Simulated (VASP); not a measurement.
SnO2:

```
Sn O
1.0
     1.61709    0.93363    4.80059
    -1.61709    0.93363    4.80059
     0.00000   -1.86726    4.80059
Sn O
1 2
Direct
  0.50000 0.50000 0.50000
  0.76283 0.76283 0.76283
  0.23717 0.23717 0.23717
```

* Program: VASP 6.6.1
* Task: relaxation of cell and atoms
* Functional: PBEsol
* Potentials or basis: VASP PAW PBE potentials, release 64 (Sn_d, O)
* Cutoff: 600 eV
* k mesh: 10 × 10 × 10
* Occupations: fermi-dirac, width 0.05 eV
* Spin: no spin polarisation

At the start: pressure -4.7 GPa; volume 14.50 Å³/atom.

**Question.** Where does the relaxation end?

**Answer.** Over 16 steps the energy falls by 12.3 meV/atom and the volume is 12.95 Å³/atom (-10.7 %); space group R-3m (No. 166, to 0.1 Å) before and after.

The path:
```
step  energy change (eV)  largest force (eV/Å)  pressure (GPa)  volume (Å³)
   1              0.0000                0.3481           -4.73        43.49
   2              0.0186                0.5985            7.10        40.85
   3             -0.0204                0.0236           -0.15        42.35
   4             -0.0204                0.0312           -0.04        42.32
   5             -0.0211                0.0485           -0.10        42.24
   6             -0.0228                0.0994           -0.14        41.99
   7             -0.0236                0.1999           -0.23        41.49
   8             -0.0240                0.1980           -0.24        41.44
   9             -0.0249                0.1935           -0.32        41.30
  10             -0.0267                0.1838           -0.38        41.01
  11             -0.0298                0.1654           -0.58        40.43
  12             -0.0332                0.1270           -0.69        39.27
  13             -0.0359                0.1116            0.36        38.91
  14             -0.0361                0.1052            0.75        38.79
  15             -0.0367                0.0504           -0.30        38.88
  16             -0.0369                0.0007            0.07        38.85
```

Final structure:
```
Sn O
1.0
     1.60977    0.92940    4.32774
    -1.60977    0.92940    4.32774
     0.00000   -1.85880    4.32774
Sn O
1 2
Direct
  0.50000 0.50000 0.50000
  0.75731 0.75731 0.75731
  0.24269 0.24269 0.24269
```

Caveat: the PAW data sets were made with another functional, which shifts forces and pressure a little.

Cost: the PBEsol cell relaxation behind this (3 atoms in its input) took 20 min on one MPI rank of Intel Xeon 6975P-C (Granite Rapids). The command was `mpirun -np 1 vasp_std > vasp.out`. The host was shared, so the time is rough.
